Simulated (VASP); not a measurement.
# B16P16H (a cell with a defect) in VASP: single point with PBE

Aim: the single point of B16P16H (a cell with a defect) with PBE.

All numbers are computed with VASP 6.6.1; they aren't measurements. Logs are shortened: lines on timing, memory, paths and dates and some standing lists are left out, and cuts for length are marked.

### Step 1. The cell of the first run

The cell holds a defect, 33 atoms: a = 7.878 Å, b = 7.878 Å, c = 7.878 Å, α = 109.47°, β = 109.47°, γ = 109.47°.

### Step 2. Single point, PBE

File INCAR:

```
PREC = Accurate
ENCUT = 420
EDIFF = 1E-6
ISMEAR = -1
SIGMA = 0.01
LREAL = Auto
LASPH = T
NELM = 120
ALGO = Normal
ISIF = 2
LWAVE = F
LCHARG = F
GGA = PE
NELECT = 130.0
NBANDS = 86
GGA_COMPAT = F
```

File KPOINTS:

```
Automatic mesh
0
Gamma
  1 1 1
  0.25 0.25 0.25
```

File POSCAR:

```
B16P16H
1.0
   -4.5480984000      4.5480984000     -4.5480984000
    4.5480984000      4.5480984000      4.5480984000
    4.5480984000     -4.5480984000     -4.5480984000
B P H
16 16 1
Direct
    0.0007581190      0.0003457489      0.0009809594
    0.0007636158      0.2507847016      0.7505674240
    0.0003436601      0.5001406742      0.5007868783
    0.0003456390      0.7505869926      0.2503603484
    0.2511997102      0.0003445396      0.7505611576
    0.2501426750      0.2497326135      0.4997328114
    0.2569899323      0.5001381456      0.2503545218
    0.2501353093      0.7495108285     -0.0000633232
    0.5005543636     -0.0000693697      0.5007780834
    0.5005530443      0.2566028475      0.2503561708
    0.5005431501      0.5001297905      0.0068347246
    0.5005544735      0.7505765487      0.7501548339
    0.7510067284     -0.0000618940      0.2503613378
    0.7499223192      0.2497168927     -0.0000673908
    0.7509989230      0.5001403444      0.7501472484
    0.7440644864      0.7436572832      0.4938661837
    0.0014772108      0.0010659400      0.7512723339
    0.0005581454      0.2501477321      0.5003603264
   -0.0003779602      0.5001494691      0.2503617776
    0.0005568261      0.7501428509      0.0003535544
    0.2505592227      0.0001473143      0.5003554892
    0.2501158506      0.2497126052      0.2503505641
    0.2501123327      0.5001358370     -0.0000709088
    0.2505513073      0.7501371342      0.7503561269
    0.5005633783     -0.0007880216      0.2503535324
    0.5005501860      0.2496983135     -0.0000782745
    0.5005620591      0.5001496889      0.7494328839
    0.5005409514      0.7505651153      0.5007779735
    0.7505569800      0.0001426970      0.0003542140
    0.7505545614      0.2501401465      0.7503518394
    0.7509835319      0.5001403444      0.5007843498
    0.7509775954      0.7505702823      0.2503478157
    0.5005884437      0.5001468306      0.2503324246
```

Potentials or basis: VASP PAW PBE potentials, release 64 (B, P, H).

Command:

```
$ cat potpaw_PBE.64/B/POTCAR potpaw_PBE.64/P/POTCAR potpaw_PBE.64/H/POTCAR > POTCAR
$ mpirun -np 1 vasp_std > vasp.out
```

OUTCAR:

```text
PREC = Accurate
   ENCUT = 420
   EDIFF = 1E-6
   ISMEAR = -1
   LREAL = Auto
   LASPH = T
   NELM = 120
   ISIF = 2
   GGA = PE
   NELECT = 130.0

 ion  position               nearest neighbor table
   1  0.001  0.000  0.001-  22 1.96  29 1.97  20 1.97  17 1.97
   2  0.001  0.251  0.751-  23 1.96  30 1.97  18 1.97  17 1.97
   3  0.000  0.500  0.501-  31 1.96  18 1.97  24 1.97  19 1.97
   4  0.000  0.751  0.250-  32 1.96  21 1.97  20 1.97  19 1.97
   5  0.251  0.000  0.751-  26 1.96  24 1.97  21 1.97  17 1.97
   6  0.250  0.250  0.500-  22 1.96  21 1.97  18 1.97  27 1.97
[... 24 lines left out ...]
  31  0.751  0.500  0.501-  16 1.96  10 1.96  15 1.96   3 1.96
  32  0.751  0.751  0.250-  16 1.96  11 1.96  13 1.96   4 1.96
  33  0.501  0.500  0.250-

  LATTYP: Found a body centered cubic cell.
 ALAT       =     9.0961968000

  Lattice vectors:

 A1 = (  -4.5480984000,   4.5480984000,  -4.5480984000)
 A2 = (   4.5480984000,   4.5480984000,   4.5480984000)
 A3 = (   4.5480984000,  -4.5480984000,  -4.5480984000)

Analysis of symmetry for initial positions (statically):
=====================================================================
 Subroutine PRICEL returns:
 Original cell was already a primitive cell.

 Routine SETGRP: Setting up the symmetry group for a
 body centered cubic supercell.

 Subroutine GETGRP returns: Found  1 space group operations
 (whereof  1 operations were pure point group operations)
 out of a pool of 48 trial point group operations.

The static configuration has the point symmetry C_1 .

Analysis of symmetry for dynamics (positions and initial velocities):
=====================================================================
 Subroutine PRICEL returns:
 Original cell was already a primitive cell.

 Routine SETGRP: Setting up the symmetry group for a
 body centered cubic supercell.

 Subroutine GETGRP returns: Found  1 space group operations
 (whereof  1 operations were pure point group operations)
 out of a pool of 48 trial point group operations.

The dynamic configuration has the point symmetry C_1 .

 Subroutine INISYM returns: Found  1 space group operations
 (whereof  1 operations are pure point group operations),
 and found     1 'primitive' translations

----------------------------------------------------------------------------------------

                                     Primitive cell

  volume of cell :     376.3133

  direct lattice vectors                    reciprocal lattice vectors
    -4.548098400  4.548098400 -4.548098400     0.000000000  0.109936056 -0.109936056
     4.548098400  4.548098400  4.548098400     0.109936056  0.109936056  0.000000000
     4.548098400 -4.548098400 -4.548098400     0.109936056  0.000000000 -0.109936056

  length of vectors
     7.877537507  7.877537507  7.877537507     0.155473061  0.155473061  0.155473061

  position of ions in fractional coordinates (direct lattice)
     0.000758119  0.000345749  0.000980959
     0.000763616  0.250784702  0.750567424
     0.000343660  0.500140674  0.500786878
     0.000345639  0.750586993  0.250360348
     0.251199710  0.000344540  0.750561158
     0.250142675  0.249732614  0.499732811
[... 25 lines left out ...]
     0.750977595  0.750570282  0.250347816
     0.500588444  0.500146831  0.250332425

  ion indices of the primitive-cell ions
   primitive index   ion index
                 1           1
                 2           2
                 3           3
                 4           4
                 5           5
                 6           6
[... 25 lines left out ...]
                32          32
                33          33

----------------------------------------------------------------------------------------

 KPOINTS: Automatic mesh

Automatic generation of k-mesh.
 Grid dimensions read from file:
 generate k-points for:    1    1    1

 Generating k-lattice:

  Cartesian coordinates                     Fractional coordinates (reciprocal lattice)
     0.000000000  0.109936056 -0.109936056     1.000000000  0.000000000  0.000000000
     0.109936056  0.109936056  0.000000000     0.000000000  1.000000000  0.000000000
     0.109936056  0.000000000 -0.109936056     0.000000000  0.000000000  1.000000000

  Length of vectors
     0.155473061  0.155473061  0.155473061

  Shift w.r.t. Gamma in fractional coordinates (k-lattice)
     0.250000000  0.250000000  0.250000000

 Subroutine IBZKPT returns following result:
 ===========================================

 Found      1 irreducible k-points:

 Following reciprocal coordinates:
            Coordinates               Weight
  0.250000  0.250000  0.250000      2.000000
   k-points           NKPTS =      1   k-points in BZ     NKDIM =      1   number of bands    NBANDS=     86
   number of dos      NEDOS =    301   number of ions     NIONS =     33
   total plane-waves  NPLWV = 157464
   dimension x,y,z NGX =    54 NGY =   54 NGZ =   54
   dimension x,y,z NGXF=   108 NGYF=  108 NGZF=  108
   ions per type =              16  16   1
   NGX,Y,Z   is equivalent  to a cutoff of  11.40, 11.40, 11.40 a.u.
   NGXF,Y,Z  is equivalent  to a cutoff of  22.79, 22.79, 22.79 a.u.
 SYSTEM =  unknown system
   PREC   = accura    normal or accurate (medium, high low for compatibility)
   ISTART =      0    job   : 0-new  1-cont  2-samecut
   ICHARG =      2    charge: 1-file 2-atom 10-const
   ISPIN  =      1    spin polarized calculation?
   LNONCOLLINEAR =      F non collinear calculations
   LSORBIT =      F    spin-orbit coupling
   LASPH  =      T    aspherical Exc in radial PAW
   ENCUT  =  420.0 eV  30.87 Ry    5.56 a.u.  13.16 13.16 13.16*2*pi/ulx,y,z
   NELM   =    120;   NELMIN=  2; NELMDL= -5     # of ELM steps
   EDIFF  = 0.1E-05   stopping-criterion for ELM
   LREAL  =      T    real-space projection
   EDIFFG = 0.1E-04   stopping-criterion for IOM
   NSW    =      0    number of steps for IOM
   IBRION =     -1    ionic relax: 0-MD 1-quasi-New 2-CG
   NFREE  =      0    steps in history (QN), initial steepest desc. (CG)
   ISIF   =      2    stress and relaxation
   ISYM   =      2    0-nonsym 1-usesym 2-fastsym
   POTIM  = 0.5000    time-step for ionic-motion
   TEBEG  =    0.0;   TEEND  =   0.0 temperature during run
   PSTRESS=    0.0 pullay stress
   NELECT =     130.0000    total number of electrons
   NUPDOWN=      -1.0000    fix difference up-down
   EMIN   =  10.00;   EMAX   =-10.00  energy-range for DOS
   EFERMI =   0.00;   METHOD = LEGACY
   ISMEAR =    -1;   SIGMA  =   0.01  broadening in eV -4-tet -1-fermi 0-gaus
   EFERMI_NEDOS =   21; number of points for ismear=-14 and -15
   IALGO  =     38    algorithm
   IMIX   =      4    mixing-type and parameters
     AMIX     =   0.40;   BMIX     =  1.00
     AMIX_MAG =   1.60;   BMIX_MAG =  1.00
  volume/ion in A,a.u.               =      11.40        76.95
  Fermi-wavevector in a.u.,A,eV,Ry     =   1.148699  2.170726 17.953003  1.319509
  Thomas-Fermi vector in A             =   2.285372
   LORBIT       =      0    0 simple, 1 ext, 2 COOP (PROOUT), +10 PAW based schemes
   GGA     = PE    functional components
   LHFCALC =     F    Hartree Fock is set to
   AEXX    =    0.0000 exact exchange contribution
   IVDW    =     0    specifies the selected vdW correction
   LEPSILON=     F    determine dielectric tensor
   LRPA    =     F    only Hartree local field effects (RPA)
 non-spin polarized calculation
  energy-cutoff  :      420.00
  volume of cell :      376.31
 maximum number of plane-waves:      7416
 NGX is ok and might be reduce to    54
   NGX = 27   NGY = 27   NGZ = 27

 number of electron     129.9999984 magnetization

 Free energy of the ion-electron system (eV)
  ---------------------------------------------------
  ext. energy  EPLUGINS =         0.00000000
  ---------------------------------------------------
  free energy    TOTEN  =      -197.34903486 eV

  energy without entropy =     -197.34903486  energy(sigma->0) =     -197.34903486

 E-fermi :   8.1661     XC(G=0): -10.9425

 val. band max:        7.8803908836   @ k =   0.2500   0.2500   0.2500
 cond. band min:       9.8496539205   @ k =   0.2500   0.2500   0.2500
 fundamental gap:      1.9692630369
 Fermi energy:         8.1661369916

 k-point     1 :       0.2500    0.2500    0.2500
  band No.  band energies     occupation
      1      -7.0742      2.00000
      2      -6.9384      2.00000
      3      -6.9382      2.00000
      4      -6.9382      2.00000
      5      -4.4531      2.00000
      6      -4.3805      2.00000
[... 69 lines left out ...]
     76       9.9798      0.00000
     77      11.1231      0.00000
 [bands above 77 left out]

------------------------ aborting loop because EDIFF is reached ----------------------------------------

  FORCE on cell =-STRESS in cart. coord.  units (eV):
  Direction    XX          YY          ZZ          XY          YZ          ZX
  --------------------------------------------------------------------------------------
  -------------------------------------------------------------------------------------
  Total       14.2623539     14.2609592     14.2658694      0.0035764     -0.0015611     -0.0013470
  in kB       60.7228633     60.7169256     60.7378308      0.0152266     -0.0066467     -0.0057348
  external PRESSURE =      60.7258732 kB  Pullay stress =       0.0000000 kB

 VOLUME and BASIS-vectors are now :
 -----------------------------------------------------------------------------
  energy-cutoff  :      420.00
  volume of cell :      376.31
      direct lattice vectors                 reciprocal lattice vectors
    -4.548098400  4.548098400 -4.548098400     0.000000000  0.109936056 -0.109936056
     4.548098400  4.548098400  4.548098400     0.109936056  0.109936056  0.000000000
     4.548098400 -4.548098400 -4.548098400     0.109936056  0.000000000 -0.109936056

 POSITION                                       TOTAL-FORCE (eV/Angst)
 -----------------------------------------------------------------------------------
      0.00259      0.00056     -0.00634         0.000885      0.001199     -0.001295
      4.55078     -2.26959     -2.27653        -0.000123      0.000353     -0.001073
      4.55075     -0.00138     -0.00450         0.000783     -0.000421      0.000899
      4.55083      2.27665      2.27351        -0.000500     -0.001360      0.000236
      2.27271     -2.26958     -4.55454         0.001678     -0.000325      0.000685
      2.27097      0.00065     -2.27470        -0.001564      0.000135      0.001356
[... 25 lines left out ...]
      1.13675      5.69058     -1.14046         0.000131      0.001004     -0.000592
      1.13653      3.41291     -1.14054         0.000388     -0.000120     -0.000162
 -----------------------------------------------------------------------------------
    total drift:                               -0.000624     -0.000271      0.002650

  FREE ENERGIE OF THE ION-ELECTRON SYSTEM (eV)
  ---------------------------------------------------
  free  energy   TOTEN  =      -197.3490348595 eV

  energy  without entropy=     -197.3490348595  energy(sigma->0) =     -197.34903486
```

Wall time 98 s (1 thread of Intel Xeon (Emerald Rapids), shared host); peak memory 0.39 GiB.

Results:

```
Free energy   : -197.3490 eV
Largest force : 0.006 eV/Å
```

Forces on the atoms (eV/Å):
```
B    0.001  0.001 -0.001
B    0.000  0.000 -0.001
B    0.001  0.000  0.001
B   -0.001 -0.001  0.000
B    0.002  0.000  0.001
B   -0.002  0.000  0.001
B   -0.003  0.004 -0.003
B   -0.001 -0.001 -0.001
B   -0.001 -0.001 -0.001
B    0.003  0.003  0.004
B    0.004 -0.003 -0.003
B   -0.002  0.001  0.001
B    0.000 -0.002  0.001
B    0.001 -0.001  0.001
B    0.001  0.000  0.002
B   -0.003 -0.003  0.003
P    0.004  0.003 -0.004
P    0.000  0.001  0.000
P    0.003 -0.003  0.002
P    0.001  0.000  0.000
P    0.000  0.001  0.000
P   -0.001 -0.001  0.000
P    0.000  0.002  0.001
P    0.000  0.000  0.000
P   -0.002 -0.003 -0.004
P    0.000  0.000  0.000
P   -0.003  0.003  0.002
P    0.001  0.000  0.000
P    0.000  0.001  0.000
P    0.000 -0.001  0.000
P   -0.001  0.001 -0.002
P    0.000  0.001 -0.001
H    0.000  0.000  0.000
```

Caveat: the k points lie up to 0.98 Å⁻¹ apart, too coarse for converged energies, forces and pressures; the cell carries a net charge on a neutralising background, which shifts energy and pressure; the cell is charged against a uniform background, so pressure and absolute levels hang on convention.
